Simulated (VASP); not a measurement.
Crystal: ZrIn2Sb2.

```
In Zr Sb
1.0
     2.29234    3.97044    0.00000
    -2.29234    3.97044    0.00000
     0.00000    0.00000    7.86118
In Zr Sb
2 1 2
Cartesian
  -0.0002 2.6471 4.9612
  0.0002 5.2938 2.9000
  0.0000 0.0000 0.0000
  -0.0002 2.6471 2.1131
  0.0002 5.2938 5.7481
```

Base run:

```yaml
Program: VASP 6.6.1
Functional: PBEsol
Potentials_or_basis: VASP PAW PBE potentials, release 64 (In_d, Zr_sv, Sb)
Cutoff: 500 eV
k_mesh: 5 × 5 × 3
Occupations: gaussian, width 0.0279 eV
Spin: no spin polarisation
Hubbard_terms: Zr d U = 5.0 eV
```

Its results: band gap on the k mesh zero (bands 24 and 25 overlap by 0.73 eV); pressure 3.6 GPa; largest force 3.014 eV/Å.

Q: The run is repeated on the same cell with these changes: hubbard terms from Zr d U = 5.0 eV to none. What comes out?

A: Band gap on the k mesh zero (bands 24 and 25 overlap by 0.59 eV); pressure 2.5 GPa; largest force 3.042 eV/Å.

Caveats: the PAW data sets were made with another functional, which shifts forces and pressure a little; spin-orbit coupling is left out, which moves the levels of the heavy elements; the cell stands under pressure (at least some runs); U without spin polarisation on a metal has little footing (at least some runs); the U is typed as a test and isn't derived for this compound (at least some runs).

Wall times with 5 atoms in the input: PBEsol+U single point, 3.6 min; PBEsol single point, 3.9 min. They ran on one MPI rank of Intel Xeon (Emerald Rapids). Launch command: `mpirun -np 1 vasp_std > vasp.out`. The times give a sense of scale, and aren't a controlled comparison. The hosts were shared with other jobs.
